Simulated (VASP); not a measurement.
A run of VASP 6.6.1 is set up as follows.

File INCAR:

```
PREC = Accurate ; ENCUT = 520
EDIFF = 1E-7 ; ISMEAR = 0
SIGMA = 0.3 ; LREAL = False
LASPH = True ; NELM = 100
ALGO = Fast ; ISIF = 2
LWAVE = False ; LCHARG = False
NBANDS = 12
```

File KPOINTS:

```
Automatic mesh
0
Gamma
  32 32 32
```

File POSCAR:

```
Ta
1.0
   -1.6273121009      1.6273121009      1.6273121009
    1.6273121009     -1.6273121009      1.6273121009
    1.6273121009      1.6273121009     -1.6273121009
Ta
1
Direct
    0.0000000000      0.0000000000      0.0000000000
```

Potentials or basis: VASP PAW LDA potentials, release 64 (Ta_pv).

The run is started by

```bash
$ cat potpaw_LDA.64/Ta_pv/POTCAR > POTCAR
$ mpirun -np 1 vasp_std > vasp.out
```

Question: What does it give for the pressure?

Answer: 0.9 GPa.

Question: What does it give for the band gap on the k mesh?

Answer: Zero (an odd number of electrons rules out a gap without spin polarisation).

Caveat: so wide a smearing shifts energies and pressures; spin-orbit coupling is left out, which moves the levels of the heavy elements.

Timing: the LDA single point behind this took 57 s of wall time on one MPI rank of Intel Xeon 6975P-C (Granite Rapids). The host was shared with other jobs, which can slow a run.
